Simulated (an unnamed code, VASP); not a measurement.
# One calculation of ZnBr3, two programs

```xyz
4
Lattice="-2.2624 2.2624 5.0537 2.2624 -2.2624 5.0537 2.2624 2.2624 -5.0537" Properties=species:S:1:pos:R:3 pbc="T T T"
Zn    0.0000    0.0000    0.0000
Br    0.0000    0.0000    5.0537
Br    2.2624    0.0000    2.5268
Br    0.0000    2.2624    2.5268
```

Alike in both runs: task single point; functional PBE; k mesh 6 × 6 × 6; occupations gaussian, width 0.1 eV; no spin polarisation.

```csv
,VASP,unnamed code
version,VASP 6.6.1,unnamed code
potentials or method,"VASP PAW PBE potentials, release 64 (Zn, Br)","scalar-relativistic, plane waves, PAW"
plane-wave cutoff (eV),520,420
valence electrons in the cell,33,33
```

```tsv
	VASP	unnamed code	unnamed code less VASP
gap on the k mesh at the Fermi level (eV)	none	none	-
pressure (GPa)	-0.9	-0.9	+0.02
traceless stress, the component that is largest in VASP (GPa)	4.46	4.47	+0.011
```

A gap of «none» marks a metal or a gap that the smearing closes.

Run times:

- unnamed code: 2.2 s of wall time on 1 thread of an Intel Xeon 6975P-C (Granite Rapids), started by `dft run input.yaml --threads 1 --pin off --max-ram 2560MiB --backend cpu --events-out ev --progress --plain --runs-dir out`.

Each time is that of a single run on a shared host, so it is rough. A run may also have computed things that aren't shown. The unnamed code was a development build.
